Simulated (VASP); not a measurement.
# SnTe (Fm-3m) in VASP: further runs

Runs on SnTe. Level: PBEsol. Tasks: relaxation of the atoms, single point.

Program: VASP 6.6.1. These are calculated values, not measurements. Logs are shortened: lines on timing, memory, paths and dates and some standing lists are left out, and cuts for length are marked.

**1. The cell of the first run**

Symmetry: Fm-3m, No. 225, cubic system. The conventional cell has a = 6.343 Å, b = 6.343 Å, c = 6.343 Å, α = 90.00°, β = 90.00°, γ = 90.00°. Within 4.2 Å of Sn (site symmetry m-3m) lie 6 Te at 3.17 Å. Te (site symmetry m-3m) has 6 Sn at 3.17 Å within 4.2 Å.

**2. Relaxation of the atoms, PBEsol**

INCAR reads:

```
SYSTEM = SnTe
PREC = Accurate
ENCUT = 450
EDIFF = 1E-7
ISMEAR = -1
SIGMA = 0.02
LREAL = .FALSE.
LASPH = .TRUE.
NELM = 120
ALGO = Normal
ISIF = 2
LWAVE = .FALSE.
LCHARG = .FALSE.
GGA = PS
IBRION = 2
NSW = 80
EDIFFG = -0.015
GGA_COMPAT = .FALSE.
NELMIN = 4
```

KPOINTS reads:

```
regular mesh
0
G
  8 8 8
  0 0 0
```

POSCAR reads:

```
SnTe
1.0
    0.0000000000      3.1717171644      3.1717171644
    3.1717171644      0.0000000000      3.1717171644
    3.1717171644      3.1717171644      0.0000000000
Sn Te
1 1
Direct
    0.0000000000      0.0000000000      0.0000000000
    0.5000000000      0.5000000000      0.5000000000
```

Potentials or basis: VASP PAW PBE potentials, release 64 (Sn_d, Te).

On the command line:

```
$ cat potpaw_PBE.64/Sn_d/POTCAR potpaw_PBE.64/Te/POTCAR > POTCAR
$ mpirun -np 1 vasp_std > vasp.out
```

OUTCAR:

```text
SYSTEM = SnTe
   PREC = Accurate
   ENCUT = 450
   EDIFF = 1E-7
   ISMEAR = -1
   LREAL = .FALSE.
   LASPH = .TRUE.
   NELM = 120
   ISIF = 2
   GGA = PS
   IBRION = 2
   NSW = 80
   EDIFFG = -0.015
   NELMIN = 4

 ion  position               nearest neighbor table
   1  0.000  0.000  0.000-   2 3.17   2 3.17   2 3.17   2 3.17   2 3.17   2 3.17
   2  0.500  0.500  0.500-   1 3.17   1 3.17   1 3.17   1 3.17   1 3.17   1 3.17

  LATTYP: Found a face centered cubic cell.
 ALAT       =     6.3434343288

  Lattice vectors:

 A1 = (   0.0000000000,   3.1717171644,   3.1717171644)
 A2 = (   3.1717171644,   0.0000000000,   3.1717171644)
 A3 = (   3.1717171644,   3.1717171644,   0.0000000000)

Analysis of symmetry for initial positions (statically):
=====================================================================
 Subroutine PRICEL returns:
 Original cell was already a primitive cell.

 Routine SETGRP: Setting up the symmetry group for a
 face centered cubic supercell.

 Subroutine GETGRP returns: Found 48 space group operations
 (whereof 48 operations were pure point group operations)
 out of a pool of 48 trial point group operations.

The static configuration has the point symmetry O_h .

Analysis of symmetry for dynamics (positions and initial velocities):
=====================================================================
 Subroutine PRICEL returns:
 Original cell was already a primitive cell.

 Routine SETGRP: Setting up the symmetry group for a
 face centered cubic supercell.

 Subroutine GETGRP returns: Found 48 space group operations
 (whereof 48 operations were pure point group operations)
 out of a pool of 48 trial point group operations.

The dynamic configuration has the point symmetry O_h .

 Subroutine INISYM returns: Found 48 space group operations
 (whereof 48 operations are pure point group operations),
 and found     1 'primitive' translations

----------------------------------------------------------------------------------------

                                     Primitive cell

  volume of cell :      63.8136

  direct lattice vectors                    reciprocal lattice vectors
     0.000000000  3.171717164  3.171717164    -0.157643312  0.157643312  0.157643312
     3.171717164  0.000000000  3.171717164     0.157643312 -0.157643312  0.157643312
[... 93 lines left out ...]
   POTIM  = 0.5000    time-step for ionic-motion
   TEBEG  =    0.0;   TEEND  =   0.0 temperature during run
   PSTRESS=    0.0 pullay stress
   NELECT =      20.0000    total number of electrons
   NUPDOWN=      -1.0000    fix difference up-down
   EMIN   =  10.00;   EMAX   =-10.00  energy-range for DOS
   EFERMI =   0.00;   METHOD = LEGACY
   ISMEAR =    -1;   SIGMA  =   0.02  broadening in eV -4-tet -1-fermi 0-gaus
   EFERMI_NEDOS =   21; number of points for ismear=-14 and -15
   IALGO  =     38    algorithm
   IMIX   =      4    mixing-type and parameters
     AMIX     =   0.40;   BMIX     =  1.00
     AMIX_MAG =   1.60;   BMIX_MAG =  1.00
  volume/ion in A,a.u.               =      31.91       215.32
  Fermi-wavevector in a.u.,A,eV,Ry     =   1.112023  2.101418 16.824894  1.236595
  Thomas-Fermi vector in A             =   2.248592
   LORBIT       =      0    0 simple, 1 ext, 2 COOP (PROOUT), +10 PAW based schemes
   GGA     = PS    functional components
   LHFCALC =     F    Hartree Fock is set to
   AEXX    =    0.0000 exact exchange contribution
   IVDW    =     0    specifies the selected vdW correction
   LEPSILON=     F    determine dielectric tensor
   LRPA    =     F    only Hartree local field effects (RPA)
 conjugate gradient relaxation of ions
 non-spin polarized calculation
  energy-cutoff  :      450.00
  volume of cell :       63.81
 maximum number of plane-waves:      1411
   NGX = 15   NGY = 15   NGZ = 15

 number of electron      20.0000004 magnetization

 Free energy of the ion-electron system (eV)
  ---------------------------------------------------
  ext. energy  EPLUGINS =         0.00000000
  ---------------------------------------------------
  free energy    TOTEN  =        -8.33218143 eV

  energy without entropy =       -8.33196838  energy(sigma->0) =       -8.33207490

 E-fermi :   6.5615     XC(G=0):  -9.5664

 val. band max:        6.5191187759   @ k =   0.5000   0.0000   0.0000
 cond. band min:       6.6038556687   @ k =   0.5000   0.0000   0.0000
 fundamental gap:      0.0847368928
 Fermi energy:         6.5614872491

 k-point     1 :       0.0000    0.0000    0.0000
  band No.  band energies     occupation
      1     -15.2215      2.00000
      2     -15.2215      2.00000
      3     -15.2156      2.00000
      4     -15.2156      2.00000
      5     -15.2156      2.00000
      6      -6.1160      2.00000
      7       1.7683      2.00000
      8       4.4800      2.00000
      9       4.4800      2.00000
     10       4.4800      2.00000
     11       9.8472      0.00000
     12       9.8472      0.00000
     13       9.8472      0.00000
     14      11.3085      0.00000
[... 377 lines left out ...]
      1     -15.2292      2.00000
      2     -15.2237      2.00000
      3     -15.2128      2.00000
      4     -15.2108      2.00000
      5     -15.2079      2.00000
      6      -4.7054      2.00000
      7      -1.3323      2.00000
      8       2.8709      2.00000
      9       3.2451      2.00000
     10       5.6279      2.00000
     11       7.0473      0.00000
     12       9.4196      0.00000
     13      10.0590      0.00000
     14      12.5229      0.00000

 [... further k-points ...]

------------------------ aborting loop because EDIFF is reached ----------------------------------------

  FORCE on cell =-STRESS in cart. coord.  units (eV):
  Direction    XX          YY          ZZ          XY          YZ          ZX
  --------------------------------------------------------------------------------------
  -------------------------------------------------------------------------------------
  Total       -0.4518718     -0.4518718     -0.4518718      0.0000000      0.0000000      0.0000000
  in kB      -11.3452079    -11.3452079    -11.3452079      0.0000000      0.0000000      0.0000000
  external PRESSURE =     -11.3452079 kB  Pullay stress =       0.0000000 kB

 VOLUME and BASIS-vectors are now :
 -----------------------------------------------------------------------------
  energy-cutoff  :      450.00
  volume of cell :       63.81
      direct lattice vectors                 reciprocal lattice vectors
     0.000000000  3.171717164  3.171717164    -0.157643312  0.157643312  0.157643312
     3.171717164  0.000000000  3.171717164     0.157643312 -0.157643312  0.157643312
     3.171717164  3.171717164  0.000000000     0.157643312  0.157643312 -0.157643312

 POSITION                                       TOTAL-FORCE (eV/Angst)
 -----------------------------------------------------------------------------------
      0.00000      0.00000      0.00000         0.000000      0.000000      0.000000
      3.17172      3.17172      3.17172        -0.000000     -0.000000     -0.000000
 -----------------------------------------------------------------------------------
    total drift:                                0.000000     -0.000000     -0.000000

  FREE ENERGIE OF THE ION-ELECTRON SYSTEM (eV)
  ---------------------------------------------------
  free  energy   TOTEN  =        -8.3321814280 eV

  energy  without entropy=       -8.3319683806  energy(sigma->0) =       -8.33207490

 reached required accuracy - stopping structural energy minimisation
```

OSZICAR:

```text
N       E                     dE             d eps       ncg     rms          rms(c)
DAV:   1     0.122191194924E+03    0.12219E+03   -0.91818E+03   812   0.149E+03
DAV:   2     0.278897945407E+01   -0.11940E+03   -0.11756E+03   842   0.366E+02
DAV:   3    -0.809485498906E+01   -0.10884E+02   -0.10674E+02  1070   0.992E+01
DAV:   4    -0.838208395089E+01   -0.28723E+00   -0.28715E+00   886   0.178E+01
DAV:   5    -0.839463917881E+01   -0.12555E-01   -0.12555E-01  1198   0.356E+00    0.458E+00
DAV:   6    -0.833482742746E+01    0.59812E-01   -0.14147E-01  1084   0.334E+00    0.290E+00
DAV:   7    -0.833262648570E+01    0.22009E-02   -0.48810E-02  1008   0.153E+00    0.753E-01
DAV:   8    -0.833213515979E+01    0.49133E-03   -0.68125E-03   962   0.818E-01    0.154E-01
DAV:   9    -0.833219209726E+01   -0.56937E-04   -0.52532E-04   974   0.232E-01    0.347E-02
DAV:  10    -0.833218235910E+01    0.97382E-05   -0.49609E-05   968   0.697E-02    0.226E-02
DAV:  11    -0.833218188279E+01    0.47631E-06   -0.25366E-05  1000   0.470E-02    0.206E-02
DAV:  12    -0.833218161672E+01    0.26607E-06   -0.18420E-06   932   0.104E-02    0.110E-02
DAV:  13    -0.833218148503E+01    0.13169E-06   -0.83429E-08   506   0.250E-03    0.639E-03
DAV:  14    -0.833218142800E+01    0.57029E-07   -0.18828E-07   526   0.511E-03
   1 F= -.83321814E+01 E0= -.83320749E+01  d E =-.833218E+01
```

It took 21 s on 1 thread of Intel Xeon (Emerald Rapids), shared host; peak memory 0.18 GiB.

Results:

```yaml
Free_energy: -8.3322 eV
Pressure_after_relaxing: -1.1 GPa
Band_gap_on_the_k_mesh: 0.08 eV
```

Final structure:
```xyz
2
Lattice="0.0000 3.1717 3.1717 3.1717 0.0000 3.1717 3.1717 3.1717 0.0000" Properties=species:S:1:pos:R:3 pbc="T T T"
Sn    0.0000    0.0000    0.0000
Te    3.1717    3.1717    3.1717
```

Caveat: the relaxation stopped at its first step, so nothing moved; semilocal functionals underestimate gaps, and a narrow one can read as zero; the PAW data sets were made with another functional, which shifts forces and pressure a little; spin-orbit coupling is left out, which moves the levels of the heavy elements. A k mesh can miss the band edges.

**3. Single point, PBEsol**

This run uses another cell than the first one, of 31.09 Å³/atom.

INCAR reads:

```
SYSTEM = SnTe
PREC = Accurate ; ENCUT = 500
EDIFF = 1E-6 ; ISMEAR = -1
SIGMA = 0.02 ; LREAL = .FALSE.
LASPH = .TRUE. ; NELM = 120
ALGO = Normal ; ISIF = 2
LWAVE = .FALSE. ; LCHARG = .FALSE.
GGA = PS ; NBANDS = 17
GGA_COMPAT = .FALSE.
```

KPOINTS is that of step 2.

POSCAR reads:

```
SnTe
1.0
    0.0000000000      3.1445601422      3.1445601422
    3.1445601422      0.0000000000      3.1445601422
    3.1445601422      3.1445601422      0.0000000000
Sn Te
1 1
Direct
    0.0000000000      0.0000000000      0.0000000000
    0.5000000000      0.5000000000      0.5000000000
```

Potentials or basis: VASP PAW PBE potentials, release 64 (Sn_d, Te).

On the command line:

```
$ cat potpaw_PBE.64/Sn_d/POTCAR potpaw_PBE.64/Te/POTCAR > POTCAR
$ mpirun -np 1 vasp_std > vasp.out
```

It took 30 s on 1 thread of Intel Xeon 8481C, shared host; peak memory 0.19 GiB.

It converged, with:

* Free energy: -8.3379 eV
* Pressure: 0.0 GPa
* Band gap on the k mesh: 0.16 eV

Levels at points of the mesh, in eV from the valence-band top:
```
           k point  band 6  band 7  band 8  band 9  band 10  band 11  band 12  band 13  band 14  band 15
(0.00, 0.00, 0.00)  -12.81   -4.63   -2.09   -2.09    -2.09     3.40     3.40     3.40     4.76     4.76
(0.50, 0.00, 0.00)  -11.51   -8.34   -1.75   -1.75     0.00     0.16     0.39     0.39     7.76     8.79
(0.50, 0.50, 0.00)  -11.20   -6.44   -5.59   -3.72    -3.72     2.13     5.00     5.00     6.47     9.11
```

Caveat: semilocal functionals underestimate gaps, and a narrow one can read as zero; the PAW data sets were made with another functional, which shifts forces and pressure a little; spin-orbit coupling is left out, which moves the levels of the heavy elements. A k mesh can miss the band edges.

**4. Single point, PBEsol**

INCAR reads:

```
PREC     = Accurate       # precision mode
ENCUT    = 500            # plane-wave cutoff, eV
EDIFF    = 1E-6           # SCF threshold, eV
ISMEAR   = -1             # smearing method
SIGMA    = 0.02           # smearing width, eV
LREAL    = F              # projectors in reciprocal space
LASPH    = T              # aspherical terms in the spheres
NELM     = 120            # most SCF steps
ALGO     = Normal         # electronic algorithm
ISIF     = 2              # what is computed and relaxed
LWAVE    = F              # write WAVECAR
LCHARG   = T              # write CHGCAR
GGA      = PS             # functional
LELF     = T              # ELF
LVHAR    = T            
NBANDS   = 17             # bands
GGA_COMPAT= F
```

KPOINTS reads:

```
regular mesh
0
Gamma
  8 8 8
```

POSCAR reads:

```
SnTe
1.0
    0.0000000000      3.1717171644      3.1717171644
    3.1717171644      0.0000000000      3.1717171644
    3.1717171644      3.1717171644      0.0000000000
Sn Te
1 1
Direct
    0.0000000000      0.0000000000      0.0000000000
    0.5000000000      0.5000000000      0.5000000000
```

Potentials or basis: VASP PAW PBE potentials, release 64 (Sn_d, Te).

On the command line:

```
$ cat potpaw_PBE.64/Sn_d/POTCAR potpaw_PBE.64/Te/POTCAR > POTCAR
$ mpirun -np 1 vasp_std > vasp.out
```

OUTCAR:

```text
PREC = Accurate
   ENCUT = 500
   EDIFF = 1E-6
   ISMEAR = -1
   LREAL = F
   LASPH = T
   NELM = 120
   ISIF = 2
   GGA = PS

 ion  position               nearest neighbor table
   1  0.000  0.000  0.000-   2 3.17   2 3.17   2 3.17   2 3.17   2 3.17   2 3.17
   2  0.500  0.500  0.500-   1 3.17   1 3.17   1 3.17   1 3.17   1 3.17   1 3.17

  LATTYP: Found a face centered cubic cell.
 ALAT       =     6.3434343288

  Lattice vectors:

 A1 = (   0.0000000000,   3.1717171644,   3.1717171644)
 A2 = (   3.1717171644,   0.0000000000,   3.1717171644)
 A3 = (   3.1717171644,   3.1717171644,   0.0000000000)

Analysis of symmetry for initial positions (statically):
=====================================================================
 Subroutine PRICEL returns:
 Original cell was already a primitive cell.

 Routine SETGRP: Setting up the symmetry group for a
 face centered cubic supercell.

 Subroutine GETGRP returns: Found 48 space group operations
 (whereof 48 operations were pure point group operations)
 out of a pool of 48 trial point group operations.

The static configuration has the point symmetry O_h .

[... 158 lines left out ...]
  energy without entropy =       -8.33191042  energy(sigma->0) =       -8.33201720

 E-fermi :   6.5614     XC(G=0):  -9.5664

 val. band max:        6.5190892310   @ k =   0.5000   0.0000   0.0000
 cond. band min:       6.6036639721   @ k =   0.5000   0.0000   0.0000
 fundamental gap:      0.0845747411
 Fermi energy:         6.5613766274

 k-point     1 :       0.0000    0.0000    0.0000
  band No.  band energies     occupation
      1     -15.2204      2.00000
      2     -15.2204      2.00000
      3     -15.2146      2.00000
      4     -15.2146      2.00000
      5     -15.2146      2.00000
      6      -6.1163      2.00000
[... 457 lines left out ...]
      4     -15.2098      2.00000
      5     -15.2068      2.00000
      6      -4.7058      2.00000
[... 9 lines left out ...]
     16      15.8970      0.00000
     17      15.9566      0.00000

 [... further k-points ...]

------------------------ aborting loop because EDIFF is reached ----------------------------------------

  FORCE on cell =-STRESS in cart. coord.  units (eV):
  Direction    XX          YY          ZZ          XY          YZ          ZX
  --------------------------------------------------------------------------------------
  -------------------------------------------------------------------------------------
  Total       -0.4716201     -0.4716201     -0.4716201      0.0000000      0.0000000      0.0000000
  in kB      -11.8410317    -11.8410317    -11.8410317      0.0000000      0.0000000      0.0000000
  external PRESSURE =     -11.8410317 kB  Pullay stress =       0.0000000 kB

 VOLUME and BASIS-vectors are now :
 -----------------------------------------------------------------------------
  energy-cutoff  :      500.00
  volume of cell :       63.81
      direct lattice vectors                 reciprocal lattice vectors
     0.000000000  3.171717164  3.171717164    -0.157643312  0.157643312  0.157643312
     3.171717164  0.000000000  3.171717164     0.157643312 -0.157643312  0.157643312
     3.171717164  3.171717164  0.000000000     0.157643312  0.157643312 -0.157643312

 POSITION                                       TOTAL-FORCE (eV/Angst)
 -----------------------------------------------------------------------------------
      0.00000      0.00000      0.00000         0.000000      0.000000     -0.000000
      3.17172      3.17172      3.17172         0.000000      0.000000      0.000000
 -----------------------------------------------------------------------------------
    total drift:                               -0.000000      0.000000      0.000000

  FREE ENERGIE OF THE ION-ELECTRON SYSTEM (eV)
  ---------------------------------------------------
  free  energy   TOTEN  =        -8.3321239810 eV

  energy  without entropy=       -8.3319104191  energy(sigma->0) =       -8.33201720
```

OSZICAR:

```text
N       E                     dE             d eps       ncg     rms          rms(c)
DAV:   1     0.127205450126E+03    0.12721E+03   -0.91391E+03  1004   0.128E+03
DAV:   2     0.382564923820E+01   -0.12338E+03   -0.12014E+03  1051   0.339E+02
DAV:   3    -0.803094559969E+01   -0.11857E+02   -0.11779E+02  1228   0.909E+01
DAV:   4    -0.838087294182E+01   -0.34993E+00   -0.34962E+00  1144   0.161E+01
DAV:   5    -0.839449211135E+01   -0.13619E-01   -0.13618E-01  1448   0.313E+00    0.457E+00
DAV:   6    -0.833466232219E+01    0.59830E-01   -0.13093E-01  1330   0.274E+00    0.290E+00
DAV:   7    -0.833261310655E+01    0.20492E-02   -0.48910E-02  1235   0.126E+00    0.763E-01
DAV:   8    -0.833208252553E+01    0.53058E-03   -0.69988E-03  1254   0.693E-01    0.160E-01
DAV:   9    -0.833214148514E+01   -0.58960E-04   -0.60596E-04  1333   0.211E-01    0.320E-02
DAV:  10    -0.833212437921E+01    0.17106E-04   -0.68873E-05  1332   0.718E-02    0.222E-02
DAV:  11    -0.833212414495E+01    0.23426E-06   -0.32242E-05  1309   0.459E-02    0.285E-02
DAV:  12    -0.833212398100E+01    0.16395E-06   -0.25623E-06  1057   0.119E-02
   1 F= -.83321240E+01 E0= -.83320172E+01  d E =-.213562E-03
```

stdout:

```text
POSCAR found type information on POSCAR SnTe
 POSCAR found :  2 types and       2 ions
 scaLAPACK will be used
 -----------------------------------------------------------------------------
|                                                                             |
|                                                                             |
|     You enforced a specific xc type in the INCAR file but a different       |
|     I HOPE YOU KNOW WHAT YOU ARE DOING!                                     |
|                                                                             |
 -----------------------------------------------------------------------------

 LDA part: xc-table for (Slater+PW92), standard interpolation
 POSCAR, INCAR and KPOINTS ok, starting setup
 FFT: planning ... GRIDC
 FFT: planning ... GRID_SOFT
 FFT: planning ... GRID
 WAVECAR not read
 entering main loop
```

Wall time 37 s (1 thread of Intel Xeon 8481C, shared host); peak memory 0.21 GiB.

Results:

* Free energy: -8.3321 eV
* Pressure: -1.2 GPa
* Band gap on the k mesh: 0.08 eV

Levels at points of the mesh, in eV from the valence-band top:
| k point | band 8 | band 9 | band 10 | band 11 | band 12 | band 13 |
| --- | --- | --- | --- | --- | --- | --- |
| (0.00, 0.00, 0.00) | -2.04 | -2.04 | -2.04 | 3.33 | 3.33 | 3.33 |
| (0.50, 0.00, 0.00) | -1.71 | -1.71 | 0.00 | 0.08 | 0.42 | 0.42 |
| (0.50, 0.50, 0.00) | -5.42 | -3.61 | -3.61 | 2.21 | 4.86 | 4.86 |

Caveat: semilocal functionals underestimate gaps, and a narrow one can read as zero; the PAW data sets were made with another functional, which shifts forces and pressure a little; spin-orbit coupling is left out, which moves the levels of the heavy elements. A k mesh can miss the band edges.

**5. The runs side by side**

| task | cell | cutoff (eV) | gap on the mesh (eV) | pressure (GPa) |
| --- | --- | --- | --- | --- |
| relaxation of the atoms | atoms relaxed from a = 4.485 Å, angles 60.0°, 2 atoms | 450 | 0.08 | -1.1 |
| single point | a = 4.447 Å, angles 60.0°, 2 atoms | 500 | 0.16 | 0.0 |
| single point | a = 4.485 Å, angles 60.0°, 2 atoms | 500 | 0.08 | -1.2 |

Alike in all rows: level PBEsol; potentials or basis VASP PAW PBE potentials, release 64 (Sn_d, Te); no spin polarisation; k mesh 8 × 8 × 8; smearing fermi-dirac 0.02 eV.

Caveats: semilocal functionals underestimate gaps, and a narrow one can read as zero; the PAW data sets were made with another functional, which shifts forces and pressure a little; spin-orbit coupling is left out, which moves the levels of the heavy elements; the relaxation stopped at its first step, so nothing moved (at least some runs).

Absolute energies hang on the potentials; compare differences alone.
